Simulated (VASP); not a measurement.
# Sr (Im-3m) in VASP: further runs

Sr is run at these levels: PBEsol; tasks: single point, relaxation of cell and atoms.

Everything below comes from runs of VASP 6.6.1. Logs are shortened: lines on timing, memory, paths and dates and some standing lists are left out, and cuts for length are marked.

### 1 The cell of the first run

It takes space group Im-3m (No. 229, cubic). Conventional cell: a = 4.678 Å, b = 4.678 Å, c = 4.678 Å, α = 90.00°, β = 90.00°, γ = 90.00°. Within 5.3 Å of Sr (site symmetry m-3m) lie 14 Sr at 4.05 to 4.68 Å.

This isn't the form of Sr at room conditions, which is fcc.

### 2 Single point, PBEsol

File INCAR:

```
ALGO     = Normal         # electronic algorithm
EDIFF    = 1E-6           # SCF threshold, eV
ENCUT    = 500            # plane-wave cutoff, eV
GGA      = PS             # functional
GGA_COMPAT= False        
ISIF     = 2              # what is computed and relaxed
ISMEAR   = -1             # smearing method
LASPH    = True           # aspherical terms in the spheres
LCHARG   = True           # write CHGCAR
LELF     = True           # ELF
LREAL    = False          # projectors in reciprocal space
LVHAR    = True         
LWAVE    = False          # write WAVECAR
NBANDS   = 11             # bands
NELM     = 120            # most SCF steps
PREC     = Accurate       # precision mode
SIGMA    = 0.05           # smearing width, eV
```

File KPOINTS:

```
k-points
0
Gamma
  14 14 14
```

File POSCAR:

```
Sr
1.0
   -2.3390634619      2.3390634619      2.3390634619
    2.3390634619     -2.3390634619      2.3390634619
    2.3390634619      2.3390634619     -2.3390634619
Sr
1
Direct
    0.0000000000      0.0000000000      0.0000000000
```

Potentials or basis: VASP PAW PBE potentials, release 64 (Sr_sv).

Command:

```sh
cat potpaw_PBE.64/Sr_sv/POTCAR > POTCAR
mpirun -np 1 vasp_std > vasp.out
```

OUTCAR:

```text
EDIFF = 1E-6
   ENCUT = 500
   GGA = PS
   ISIF = 2
   ISMEAR = -1
   LASPH = True
   LREAL = False
   NELM = 120
   PREC = Accurate

 ion  position               nearest neighbor table
   1  0.000  0.000  0.000-

  LATTYP: Found a body centered cubic cell.
 ALAT       =     4.6781269238

  Lattice vectors:

 A1 = (  -2.3390634619,   2.3390634619,   2.3390634619)
 A2 = (   2.3390634619,  -2.3390634619,   2.3390634619)
 A3 = (   2.3390634619,   2.3390634619,  -2.3390634619)

Analysis of symmetry for initial positions (statically):
=====================================================================
 Subroutine PRICEL returns:
 Original cell was already a primitive cell.

 Routine SETGRP: Setting up the symmetry group for a
 body centered cubic supercell.

 Subroutine GETGRP returns: Found 48 space group operations
 (whereof 48 operations were pure point group operations)
 out of a pool of 48 trial point group operations.

The static configuration has the point symmetry O_h .

Analysis of symmetry for dynamics (positions and initial velocities):
=====================================================================
 Subroutine PRICEL returns:
 Original cell was already a primitive cell.

 Routine SETGRP: Setting up the symmetry group for a
 body centered cubic supercell.

 Subroutine GETGRP returns: Found 48 space group operations
 (whereof 48 operations were pure point group operations)
 out of a pool of 48 trial point group operations.

The dynamic configuration has the point symmetry O_h .

 Subroutine INISYM returns: Found 48 space group operations
 (whereof 48 operations are pure point group operations),
 and found     1 'primitive' translations

----------------------------------------------------------------------------------------

                                     Primitive cell

  volume of cell :      51.1901

  direct lattice vectors                    reciprocal lattice vectors
    -2.339063462  2.339063462  2.339063462     0.000000000  0.213760767  0.213760767
     2.339063462 -2.339063462  2.339063462     0.213760767  0.000000000  0.213760767
     2.339063462  2.339063462 -2.339063462     0.213760767  0.213760767  0.000000000

  length of vectors
     4.051376758  4.051376758  4.051376758     0.302303376  0.302303376  0.302303376

  position of ions in fractional coordinates (direct lattice)
     0.000000000  0.000000000  0.000000000

  ion indices of the primitive-cell ions
   primitive index   ion index
                 1           1

----------------------------------------------------------------------------------------

 KPOINTS: k-points

Automatic generation of k-mesh.
 Grid dimensions read from file:
 generate k-points for:   14   14   14

 Generating k-lattice:

  Cartesian coordinates                     Fractional coordinates (reciprocal lattice)
     0.000000000  0.015268626  0.015268626     0.071428571  0.000000000  0.000000000
     0.015268626  0.000000000  0.015268626     0.000000000  0.071428571  0.000000000
     0.015268626  0.015268626  0.000000000     0.000000000  0.000000000  0.071428571

  Length of vectors
     0.021593098  0.021593098  0.021593098

  Shift w.r.t. Gamma in fractional coordinates (k-lattice)
     0.000000000  0.000000000  0.000000000

 Subroutine IBZKPT returns following result:
 ===========================================

 Found    104 irreducible k-points:

 Following reciprocal coordinates:
            Coordinates               Weight
  0.000000  0.000000  0.000000      1.000000
  0.071429  0.000000  0.000000     12.000000
  0.142857  0.000000  0.000000     12.000000
  0.214286  0.000000  0.000000     12.000000
  0.285714  0.000000  0.000000     12.000000
  0.357143  0.000000  0.000000     12.000000
[... 16 lines left out ...]
  0.285714  0.285714  0.000000     24.000000
  0.357143  0.285714 -0.000000     24.000000
 [... further k-points ...]
   k-points           NKPTS =    104   k-points in BZ     NKDIM =    104   number of bands    NBANDS=     11
   number of dos      NEDOS =    301   number of ions     NIONS =      1
   total plane-waves  NPLWV =  27000
   dimension x,y,z NGX =    30 NGY =   30 NGZ =   30
   dimension x,y,z NGXF=    60 NGYF=   60 NGZF=   60
   ions per type =               1
   NGX,Y,Z   is equivalent  to a cutoff of  12.31, 12.31, 12.31 a.u.
   NGXF,Y,Z  is equivalent  to a cutoff of  24.62, 24.62, 24.62 a.u.
 SYSTEM =  unknown system
   PREC   = accura    normal or accurate (medium, high low for compatibility)
   ISTART =      0    job   : 0-new  1-cont  2-samecut
   ICHARG =      2    charge: 1-file 2-atom 10-const
   ISPIN  =      1    spin polarized calculation?
   LNONCOLLINEAR =      F non collinear calculations
   LSORBIT =      F    spin-orbit coupling
   LASPH  =      T    aspherical Exc in radial PAW
   ENCUT  =  500.0 eV  36.75 Ry    6.06 a.u.   7.39  7.39  7.39*2*pi/ulx,y,z
   NELM   =    120;   NELMIN=  2; NELMDL= -5     # of ELM steps
   EDIFF  = 0.1E-05   stopping-criterion for ELM
   LREAL  =      F    real-space projection
   EDIFFG = 0.1E-04   stopping-criterion for IOM
   NSW    =      0    number of steps for IOM
   IBRION =     -1    ionic relax: 0-MD 1-quasi-New 2-CG
   NFREE  =      0    steps in history (QN), initial steepest desc. (CG)
   ISIF   =      2    stress and relaxation
   ISYM   =      2    0-nonsym 1-usesym 2-fastsym
   POTIM  = 0.5000    time-step for ionic-motion
   TEBEG  =    0.0;   TEEND  =   0.0 temperature during run
   PSTRESS=    0.0 pullay stress
   NELECT =      10.0000    total number of electrons
   NUPDOWN=      -1.0000    fix difference up-down
   EMIN   =  10.00;   EMAX   =-10.00  energy-range for DOS
   EFERMI =   0.00;   METHOD = LEGACY
   ISMEAR =    -1;   SIGMA  =   0.05  broadening in eV -4-tet -1-fermi 0-gaus
   EFERMI_NEDOS =   21; number of points for ismear=-14 and -15
   IALGO  =     38    algorithm
   IMIX   =      4    mixing-type and parameters
     AMIX     =   0.40;   BMIX     =  1.00
     AMIX_MAG =   1.60;   BMIX_MAG =  1.00
  volume/ion in A,a.u.               =      51.19       345.45
  Fermi-wavevector in a.u.,A,eV,Ry     =   0.949904  1.795057 12.276764  0.902317
  Thomas-Fermi vector in A             =   2.078230
   LORBIT       =      0    0 simple, 1 ext, 2 COOP (PROOUT), +10 PAW based schemes
   GGA     = PS    functional components
   LHFCALC =     F    Hartree Fock is set to
   AEXX    =    0.0000 exact exchange contribution
   IVDW    =     0    specifies the selected vdW correction
   LEPSILON=     F    determine dielectric tensor
   LRPA    =     F    only Hartree local field effects (RPA)
 non-spin polarized calculation
  energy-cutoff  :      500.00
  volume of cell :       51.19
 maximum number of plane-waves:      1316
 NGX is ok and might be reduce to    30

 number of electron      10.0000000 magnetization

 Free energy of the ion-electron system (eV)
  ---------------------------------------------------
  ext. energy  EPLUGINS =         0.00000000
  ---------------------------------------------------
  free energy    TOTEN  =        -1.84156700 eV

  energy without entropy =       -1.83263744  energy(sigma->0) =       -1.83710222

 E-fermi :   1.7236     XC(G=0):  -7.6555

 val. band max:        1.7061267253   @ k =   0.5000   0.5000   0.2857
 cond. band min:       1.7694709756   @ k =  -0.4286  -0.4286   0.2143
 fundamental gap:      0.0633442503
 Fermi energy:         1.7235881609

 k-point     1 :       0.0000    0.0000    0.0000
  band No.  band energies     occupation
      1     -34.6500      2.00000
      2     -16.5341      2.00000
      3     -16.5341      2.00000
      4     -16.5341      2.00000
      5      -2.0197      2.00000
      6       4.1870      0.00000
      7       4.1870      0.00000
      8       4.1870      0.00000
      9       5.6171      0.00000
     10       5.6171      0.00000
     11      10.1007      0.00000

 k-point     2 :       0.0714    0.0000    0.0000
  band No.  band energies     occupation
      1     -34.6489      2.00000
      2     -16.5474      2.00000
      3     -16.5383      2.00000
      4     -16.5341      2.00000
      5      -1.9259      2.00000
      6       4.1016      0.00000
      7       4.1314      0.00000
      8       4.2789      0.00000
      9       5.4829      0.00000
     10       5.6108      0.00000
     11      10.2049      0.00000

 k-point     3 :       0.1429    0.0000    0.0000
  band No.  band energies     occupation
      1     -34.6459      2.00000
      2     -16.5845      2.00000
      3     -16.5503      2.00000
      4     -16.5342      2.00000
      5      -1.6521      2.00000
      6       3.8827      0.00000
      7       3.8966      0.00000
      8       4.5517      0.00000
      9       5.3017      0.00000
     10       5.6071      0.00000
     11      10.4007      0.00000

 k-point     4 :       0.2143    0.0000    0.0000
  band No.  band energies     occupation
      1     -34.6416      2.00000
      2     -16.6372      2.00000
      3     -16.5674      2.00000
      4     -16.5343      2.00000
      5      -1.2209      2.00000
      6       3.4634      0.00000
      7       3.6069      0.00000
      8       4.9966      0.00000
      9       5.3030      0.00000
     10       5.6382      0.00000
     11      10.2504      0.00000
[... 239 lines left out ...]
 k-point    22 :       0.3571    0.2143    0.0000
  band No.  band energies     occupation
      1     -34.6267      2.00000
      2     -16.7557      2.00000
      3     -16.6573      2.00000
      4     -16.5611      2.00000
      5       1.2013      1.99994
      6       2.0468      0.00311
      7       2.6286      0.00000
      8       5.3810      0.00000
      9       6.0365      0.00000
     10       6.9554      0.00000
     11       7.8295      0.00000

 k-point    23 :       0.2857    0.2857    0.0000
  band No.  band energies     occupation
      1     -34.6264      2.00000
      2     -16.7414      2.00000
      3     -16.6722      2.00000
      4     -16.5645      2.00000
      5       1.2936      1.99963
      6       2.1245      0.00066
      7       2.4723      0.00000
      8       5.5914      0.00000
      9       5.8118      0.00000
     10       6.7708      0.00000
     11       7.9053      0.00000

 k-point    24 :       0.3571    0.2857   -0.0000
  band No.  band energies     occupation
      1     -34.6258      2.00000
      2     -16.7313      2.00000
      3     -16.6915      2.00000
      4     -16.5659      2.00000
      5       1.6913      1.31238
      6       1.9837      0.01095
      7       2.2640      0.00004
      8       5.6362      0.00000
      9       5.9485      0.00000
     10       6.3980      0.00000
     11       8.2473      0.00000

 [... further k-points ...]

------------------------ aborting loop because EDIFF is reached ----------------------------------------

  FORCE on cell =-STRESS in cart. coord.  units (eV):
  Direction    XX          YY          ZZ          XY          YZ          ZX
  --------------------------------------------------------------------------------------
  -------------------------------------------------------------------------------------
  Total       -0.0046147     -0.0046147     -0.0046147      0.0000000      0.0000000      0.0000000
  in kB       -0.1444326     -0.1444326     -0.1444326      0.0000000      0.0000000      0.0000000
  external PRESSURE =      -0.1444326 kB  Pullay stress =       0.0000000 kB

 VOLUME and BASIS-vectors are now :
 -----------------------------------------------------------------------------
  energy-cutoff  :      500.00
  volume of cell :       51.19
      direct lattice vectors                 reciprocal lattice vectors
    -2.339063462  2.339063462  2.339063462     0.000000000  0.213760767  0.213760767
     2.339063462 -2.339063462  2.339063462     0.213760767  0.000000000  0.213760767
     2.339063462  2.339063462 -2.339063462     0.213760767  0.213760767  0.000000000

 POSITION                                       TOTAL-FORCE (eV/Angst)
 -----------------------------------------------------------------------------------
      0.00000      0.00000      0.00000         0.000000     -0.000000      0.000000
 -----------------------------------------------------------------------------------
    total drift:                               -0.000000     -0.000000      0.000000

  FREE ENERGIE OF THE ION-ELECTRON SYSTEM (eV)
  ---------------------------------------------------
  free  energy   TOTEN  =        -1.8415670042 eV

  energy  without entropy=       -1.8326374415  energy(sigma->0) =       -1.83710222
```

Run time: 36 s. Hardware: 1 thread of Intel Xeon Platinum 8259CL at 2.50GHz (Skylake/Cascade Lake), shared host; peak memory 0.2 GiB.

What came out:

```
Free energy            : -1.8416 eV
Pressure               : 0.0 GPa
Band gap on the k mesh : zero (bands 5 and 6 overlap by 0.52 eV)
```

Caveat: the PAW data sets were made with another functional, which shifts forces and pressure a little.

### 3 Relaxation of cell and atoms, PBEsol

This run uses another cell than the first one, of 57.75 Å³/atom.

File INCAR:

```
PREC     = Accurate       # precision mode
ENCUT    = 500            # plane-wave cutoff, eV
EDIFF    = 1E-7           # SCF threshold, eV
ISMEAR   = -1             # smearing method
SIGMA    = 0.05           # smearing width, eV
LREAL    = False          # projectors in reciprocal space
LASPH    = True           # aspherical terms in the spheres
NELM     = 120            # most SCF steps
ALGO     = Normal         # electronic algorithm
ISIF     = 3              # what is computed and relaxed
LWAVE    = False          # write WAVECAR
LCHARG   = False          # write CHGCAR
GGA      = PS             # functional
IBRION   = 2              # ionic algorithm
NSW      = 60             # ionic steps
EDIFFG   = -0.01          # ionic threshold
GGA_COMPAT= False        
NELMIN   = 4
```

File KPOINTS:

```
regular mesh
0
Gamma
  14 14 14
```

File POSCAR:

```
Sr
1.0
   -2.4350000000      2.4350000000      2.4350000000
    2.4350000000     -2.4350000000      2.4350000000
    2.4350000000      2.4350000000     -2.4350000000
Sr
1
Direct
    0.0000000000      0.0000000000      0.0000000000
```

Potentials or basis: VASP PAW PBE potentials, release 64 (Sr_sv).

Command:

```sh
cat potpaw_PBE.64/Sr_sv/POTCAR > POTCAR
mpirun -np 1 vasp_std > vasp.out
```

OUTCAR:

```text
PREC = Accurate
   ENCUT = 500
   EDIFF = 1E-7
   ISMEAR = -1
   LREAL = False
   LASPH = True
   NELM = 120
   ISIF = 3
   GGA = PS
   IBRION = 2
   NSW = 60
   EDIFFG = -0.01
   NELMIN = 4

 ion  position               nearest neighbor table
   1  0.000  0.000  0.000-

  LATTYP: Found a body centered cubic cell.
 ALAT       =     4.8700000000

  Lattice vectors:

 A1 = (  -2.4350000000,   2.4350000000,   2.4350000000)
 A2 = (   2.4350000000,  -2.4350000000,   2.4350000000)
 A3 = (   2.4350000000,   2.4350000000,  -2.4350000000)

Analysis of symmetry for initial positions (statically):
=====================================================================
 Subroutine PRICEL returns:
 Original cell was already a primitive cell.

[... 286 lines left out ...]
 fundamental gap:      0.0633859887
 Fermi energy:         1.7268245432

 k-point     1 :       0.0000    0.0000    0.0000
  band No.  band energies     occupation
      1     -34.6445      2.00000
      2     -16.5285      2.00000
      3     -16.5285      2.00000
      4     -16.5285      2.00000
      5      -2.0174      2.00000
      6       4.1917      0.00000
      7       4.1917      0.00000
      8       4.1917      0.00000
      9       5.6230      0.00000
[... 265 lines left out ...]
 k-point    24 :       0.3571    0.2857    0.0000
  band No.  band energies     occupation
      1     -34.6202      2.00000
      2     -16.7264      2.00000
      3     -16.6865      2.00000
      4     -16.5604      2.00000
      5       1.6950      1.30801
      6       1.9880      0.01072
      7       2.2678      0.00004
      8       5.6427      0.00000
      9       5.9550      0.00000

 [... further k-points ...]

------------------------ aborting loop because EDIFF is reached ----------------------------------------

  FORCE on cell =-STRESS in cart. coord.  units (eV):
  Direction    XX          YY          ZZ          XY          YZ          ZX
  --------------------------------------------------------------------------------------
  -------------------------------------------------------------------------------------
  Total        0.0012095      0.0012095      0.0012095      0.0000000      0.0000000      0.0000000
  in kB        0.0378937      0.0378937      0.0378937      0.0000000      0.0000000      0.0000000
  external PRESSURE =       0.0378937 kB  Pullay stress =       0.0000000 kB
[... 16 lines left out ...]
  FREE ENERGIE OF THE ION-ELECTRON SYSTEM (eV)
  ---------------------------------------------------
  free  energy   TOTEN  =        -1.8417914470 eV

  energy  without entropy=       -1.8328641956  energy(sigma->0) =       -1.83732782

 reached required accuracy - stopping structural energy minimisation
```

Wall time 97 s (1 thread of Intel Xeon Platinum 8259CL at 2.50GHz (Skylake/Cascade Lake), shared host); peak memory 0.22 GiB.

Results:

```yaml
Free_energy: -1.8418 eV
Relaxed_volume: 51.14 Å³/atom
Relaxed_cell: a = 4.050 Å, b = 4.050 Å, c = 4.050 Å, α = 109.47°, β = 109.47°, γ = 109.47°
Space_group_after_relaxing_to_0.1_Å: Im-3m (No. 229)
Energy_gained_by_relaxing: 27.8 meV/atom
Ionic_steps: 4
Pressure_after_relaxing: 0.0 GPa
Band_gap_on_the_k_mesh: zero (bands 5 and 6 overlap by 0.53 eV)
```

Step by step:
```tsv
step	energy change (eV)	largest force (eV/Å)	pressure (GPa)	volume (Å³)
1	0.0000	0.0000	-1.23	57.75
2	-0.0216	0.0000	-0.64	54.12
3	-0.0277	0.0000	-0.08	51.50
4	-0.0278	0.0000	0.00	51.14
```

Final structure:
```xyz
1
Lattice="-2.3383 2.3383 2.3383 2.3383 -2.3383 2.3383 2.3383 2.3383 -2.3383" Properties=species:S:1:pos:R:3 pbc="T T T"
Sr    2.3383    2.3383   -2.3383
```

Caveat: the PAW data sets were made with another functional, which shifts forces and pressure a little.

The gap in the log of VASP goes by the Fermi energy; the results here count the filled bands.